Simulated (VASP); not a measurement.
The system is Ba.

```
Ba
1.0
     2.20432   -3.99886    0.00000
     2.20432    3.99886    0.00000
     0.00000    0.00000    7.43051
Ba
2
Cartesian
  2.1731 -1.2377 1.8948
  2.1992 1.2644 5.5194
```

```yaml
Program: VASP 6.6.1
Task: relaxation of the atoms
Functional: PBE
Potentials_or_basis: VASP PAW PBE potentials, release 64 (Ba_sv)
Cutoff: 520 eV
k_mesh: 6 × 6 × 3
Occupations: fermi-dirac, width 0.05 eV
Spin: no spin polarisation
```

At the start: pressure -0.2 GPa; volume 65.50 Å³/atom.

**Question.** Where does the relaxation end?

**Answer.** Over 5 steps the energy falls by 2.5 meV/atom at a fixed cell; space group C2/m (No. 12, to 0.1 Å) before, Cmcm (No. 63, to 0.1 Å).

Step by step:
| step | energy change (eV) | largest force (eV/Å) | pressure (GPa) |
| --- | --- | --- | --- |
| 1 | 0.0000 | 0.1083 | -0.23 |
| 2 | -0.0011 | 0.0956 | -0.24 |
| 3 | -0.0035 | 0.0593 | -0.25 |
| 4 | -0.0049 | 0.0175 | -0.25 |
| 5 | -0.0050 | 0.0088 | -0.25 |

Final structure:
```cif
data_structure
_symmetry_space_group_name_H-M 'P 1'
_symmetry_Int_Tables_number 1
_cell_length_a 4.5662
_cell_length_b 4.5662
_cell_length_c 7.4305
_cell_angle_alpha 90.000
_cell_angle_beta 90.000
_cell_angle_gamma 122.270
_cell_volume 131.00
loop_
_atom_site_label
_atom_site_type_symbol
_atom_site_fract_x
_atom_site_fract_y
_atom_site_fract_z
_atom_site_occupancy
Ba1 Ba 0.64883 0.33818 0.24883 1
Ba2 Ba 0.33960 0.65692 0.74896 1
```

Time and hardware: the PBE relaxation behind this (2 atoms in its input) took 7.1 min of wall time on one MPI rank of virtual AMD Turin. Command: `mpirun -np 1 vasp_std > vasp.out`. The host was shared, so the time is rough.
